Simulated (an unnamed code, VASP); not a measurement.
**One calculation of CoO, two programs**

Contents of INCAR:

```
SYSTEM = CoO
PREC     = Accurate       ! precision mode
ENCUT    = 520            ! plane-wave cutoff, eV
EDIFF    = 1E-6           ! SCF threshold, eV
ISMEAR   = 0              ! smearing method
SIGMA    = 0.1            ! smearing width, eV
LREAL    = .False.        ! projectors in reciprocal space
LASPH    = .True.         ! aspherical terms in the spheres
NELM     = 150            ! most SCF steps
ALGO     = Normal         ! electronic algorithm
ISIF     = 2              ! what is computed and relaxed
LWAVE    = .False.        ! write WAVECAR
LCHARG   = .False.        ! write CHGCAR
ISPIN    = 2              ! spin polarisation
MAGMOM   = 3 -3 0 0       ! initial moments
LORBIT   = 11             ! projections on sites
LMAXMIX  = 4              ! l up to which the mixer works
GGA      = PS             ! functional
NBANDS   = 27             ! bands
```

File KPOINTS:

```
regular mesh
0
Gamma
  16 16 8
  0 0 0
```

The input POSCAR:

```
CoO
1.0
    0.0000000000      2.1744804960      2.1744804960
    4.3489609920      2.1744804960      2.1744804960
    4.3489609920      4.3489609920      0.0000000000
Co O
2 2
Direct
    0.0000000000      1.0000000000      1.0000000000
    0.0000000000      1.0000000000      0.5000000000
    0.2500000000      0.2500000000      0.0000000000
    0.2500000000      0.2500000000      0.5000000000
```

Input for the unnamed code:

```yaml
crystal:
  lattice:
    - [0.0, 2.174480496, 2.174480496]
    - [4.348960992, 2.174480496, 2.174480496]
    - [4.348960992, 4.348960992, 0.0]
  atoms:
    - { symbol: Co, position: [0.0, 1.0, 1.0], spin: 3.0 }
    - { symbol: O, position: [0.25, 0.25, 0.0] }
    - { symbol: Co, position: [0.0, 1.0, 0.5], spin: -3.0 }
    - { symbol: O, position: [0.25, 0.25, 0.5] }
basis:
  ecutwfc: 420
kpoints:
  mp_grid: { grid: [16, 16, 8] }
hamiltonian:
  xc: pbesol
scf:
  occupations: { method: gaussian, width: 0.1 }
  lower_state_search: "off"
output:
  forces: true
  stress: true
  eigenvalues: true
  populations: true
magnetization:
  spin_polarized: true
```

Alike in both runs: task single point; functional PBEsol; k mesh 16 × 16 × 8; occupations gaussian, width 0.1 eV; collinear spin.

```csv
,VASP,unnamed code
version,VASP 6.6.1,unnamed code
potentials or method,"VASP PAW PBE potentials, release 64 (Co, O)","scalar-relativistic, plane waves, PAW"
plane-wave cutoff (eV),520,420
valence electrons in the cell,30,46
```

```csv
,VASP,unnamed code,unnamed code less VASP
gap on the k mesh at the Fermi level (eV),none,none,-
pressure (GPa),4.4,4.6,+0.20
net moment per atom (μB),0.00,0.00,0.000
size of the moment on the site where the two differ most (μB),1.90,1.77,-0.137
```

VASP's potentials were made for PBE, not for PBEsol. Site moments also hang on the region over which each program counts them. A gap of «none» marks a metal or a gap that the smearing closes. VASP's potentials hold 30 valence electrons a cell and the unnamed code's 46, so a difference there can come from the potentials and not from the codes.

Run times:

- unnamed code: 60 s of wall time on 1 thread of an Intel Xeon at 2.7 GHz, started by `dft run input.yaml --threads 1 --pin off --max-ram 2560MiB --backend cpu --events-out ev --progress --plain --runs-dir out`.

Each time is that of a single run on a shared host, so it is rough. A time includes anything else that the run computed. The unnamed code was a development build.
